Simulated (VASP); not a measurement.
A run of VASP 6.6.1:

INCAR

```
PREC     = Accurate       # precision mode
ENCUT    = 500            # plane-wave cutoff, eV
EDIFF    = 1E-6           # SCF threshold, eV
ISMEAR   = 0              # smearing method
SIGMA    = 0.2            # smearing width, eV
LREAL    = False          # projectors in reciprocal space
LASPH    = True           # aspherical terms in the spheres
NELM     = 120            # most SCF steps
ALGO     = Normal         # electronic algorithm
ISIF     = 2              # what is computed and relaxed
LWAVE    = False          # write WAVECAR
LCHARG   = False          # write CHGCAR
GGA      = PE             # functional
NBANDS   = 34             # bands
GGA_COMPAT= False
```

File KPOINTS:

```
Automatic mesh
0
Gamma
  4 4 2
```

Contents of POSCAR:

```
Sc2GaAs3
1.0
    4.8045203504      0.0000000000      0.0000000000
   -2.4022601752      4.1608366765      0.0000000000
    0.0000000000      0.0000000000      7.7200457899
Sc Ga As
2 1 3
Direct
    0.3333333333      0.6666666667      0.0000000000
    0.0000000000      0.0000000000      0.0000000000
    0.6666666667      0.3333333333      0.0000000000
    0.6666666667      0.3333333333      0.3245392174
    0.6666666667      0.3333333333      0.6754607826
    0.3333333333      0.6666666667      0.5000000000
```

Potentials or basis: VASP PAW PBE potentials, release 64 (Sc_sv, Ga_d, As).

Command:

```bash
$ cat potpaw_PBE.64/Sc_sv/POTCAR potpaw_PBE.64/Ga_d/POTCAR potpaw_PBE.64/As/POTCAR > POTCAR
$ mpirun -np 1 vasp_std > vasp.out
```

Hardware: 1 thread of Intel Xeon 8481C, on a shared host.

**Question.** How long does it take, and how much memory?

**Answer.** Wall time 120 s on 1 thread of Intel Xeon 8481C, with other jobs on the host, peak memory 0.26 GiB. Counts: scf iterations 16, k points 8.
